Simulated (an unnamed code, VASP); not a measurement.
## One calculation of BaTiO3, two programs

```xyz
5
Lattice="3.8531 0.0000 0.0000 0.0000 3.8531 0.0000 0.0000 0.0000 4.1124" Properties=species:S:1:pos:R:3 pbc="T T T"
Ba    0.0000    0.0000    4.0820
Ti    1.9266    1.9266    1.9514
O     1.9266    1.9266    0.1298
O     1.9266    0.0000    2.1164
O     0.0000    1.9266    2.1164
```

Change from the starting cell: strain -0.030 along x and y, +0.000 along z, atoms carried along.

Alike in both runs: task single point; functional r2SCAN; k mesh 8 × 8 × 8; occupations gaussian, width 0.05 eV; no spin polarisation.

|  | VASP | unnamed code |
| --- | --- | --- |
| version | VASP 6.6.1 | unnamed code |
| potentials or method | VASP PAW PBE potentials, release 64 (Ba_sv, Ti_sv, O) | scalar-relativistic, plane waves, PAW |
| plane-wave cutoff (eV) | 520 | 500 |
| valence electrons in the cell | 40 | 40 |

VASP gave:

| Quantity | Value |
| --- | --- |
| gap on the k mesh at the Fermi level (eV) | 2.34 |
| least direct gap on the mesh (eV) | 2.88 |
| pressure (GPa) | 14.9 |
| traceless stress, the component that is largest in VASP (GPa) | -5.30 |
| rms of the force components (eV/Å) | 0.120 |

Question: Estimate the unnamed code's values.

Answer: gap on the k mesh at the Fermi level (eV): 2.36; least direct gap on the mesh (eV): 2.87; pressure (GPa): 12.5; traceless stress, the component that is largest in VASP (GPa): -5.21; rms of the force components (eV/Å): 0.076.

VASP's potentials were made for PBE, not for r2SCAN. Atom by atom the forces differ by 0.054 eV/Å (rms over components). With one functional, cell and mesh, what is left measures potentials, basis and numerics.

Spin-orbit coupling is off throughout.

Run times:

|  | VASP | unnamed code |
| --- | --- | --- |
| wall time | not given | 13 s |
| run on | 1 core | 2 threads |
| processor | Intel Xeon 6975P-C (Granite Rapids) | Intel Xeon Platinum 8259CL (Skylake/Cascade Lake) |
| launch command | `mpirun -np 1 vasp_std > vasp.out` | `dft run input.yaml --threads 2 --pin off --max-ram 5120MiB --backend cpu --events-out ev --progress --plain --runs-dir out` |

Each run was timed once on a shared host, so it is rough. A time includes anything else that the run computed. The unnamed code was a development build. These times show the scale of the cost.
